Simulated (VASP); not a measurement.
Here is a VASP 6.6.1 calculation.

INCAR

```
ALGO = Normal
EDIFF = 1E-6
ENCUT = 500
GGA = PS
GGA_COMPAT = F
ISIF = 2
ISMEAR = 0
LASPH = T
LCHARG = F
LREAL = F
LWAVE = F
NBANDS = 16
NELM = 120
PREC = Accurate
SIGMA = 0.01
```

KPOINTS

```
k-points
0
Gamma
  4 4 4
```

POSCAR

```
CdTe
1.0
    0.0159954610      3.2617319251      3.2227306374
    3.2617319251      0.0159954610      3.2227306374
    3.2777273861      3.2777273861      0.0000000000
Cd Te
1 1
Direct
    0.0009849172      0.0009849172     -0.0009849172
    0.2490150828      0.2490150828      0.2509849172
```

Potentials or basis: VASP PAW PBE potentials, release 64 (Cd, Te).

Command:

```sh
$ cat potpaw_PBE.64/Cd/POTCAR potpaw_PBE.64/Te/POTCAR > POTCAR
$ mpirun -np 1 vasp_std > vasp.out
```

Task: Predict the band gap on the k mesh.

Result: 0.60 eV.

Task: Predict the pressure.

Result: 0.2 GPa.

Stress tensor (GPa, compression positive):
```
 0.17 -0.19  0.00
-0.19  0.17  0.00
 0.00  0.00  0.38
```

Caveat: the k points lie up to 0.42 Å⁻¹ apart; the PAW data sets were made with another functional, which shifts forces and pressure a little; spin-orbit coupling is left out, which moves the levels of the heavy elements.

The PBEsol single point behind this (2 atoms in its input) needed 27 s of wall time on one MPI rank of AMD EPYC 7R43 (Zen 3). The host was shared, so the time is rough.
